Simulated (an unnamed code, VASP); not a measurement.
**One calculation of CeO2, two programs**

```
Ce O
1.0
     0.00000    2.73213    2.73213
     2.73213    0.00000    2.73213
     2.73213    2.73213    0.00000
Ce O
1 2
Direct
  0.00000 0.00000 0.00000
  0.25000 0.25000 0.25000
  0.75000 0.75000 0.75000
```

Alike in both runs: task electric field gradients; functional PBE; k mesh 12 × 12 × 12; occupations gaussian, width 0.05 eV; no spin polarisation.

|  | VASP | unnamed code |
| --- | --- | --- |
| version | VASP 6.6.1 | unnamed code |
| potentials or method | VASP PAW PBE potentials, release 64 (Ce, O) | scalar-relativistic, plane waves, PAW |
| plane-wave cutoff (eV) | 520 | 420 |
| valence electrons in the cell | 24 | 24 |

VASP gave:

| Property | Result |
| --- | --- |
| gap on the k mesh at the Fermi level (eV) | 1.87 |
| least direct gap on the mesh (eV) | 1.97 |
| pressure (GPa) | -0.1 |

Problem. Which values does the unnamed code return?

Solution. gap on the k mesh at the Fermi level (eV): 1.90; least direct gap on the mesh (eV): 2.00; pressure (GPa): 0.0.

Neither program's run includes spin-orbit coupling.

Cost of the runs:

- unnamed code: 5.2 s of wall time on 1 thread of an Arm Neoverse V1, started by `dft run input.yaml --threads 1 --pin off --max-ram 2560MiB --backend cpu --events-out ev --progress --plain --runs-dir out`.

Each run was timed once on a shared host, so it is rough. A time includes anything else that the run computed. The unnamed code was a development build. These times show the scale of the cost.
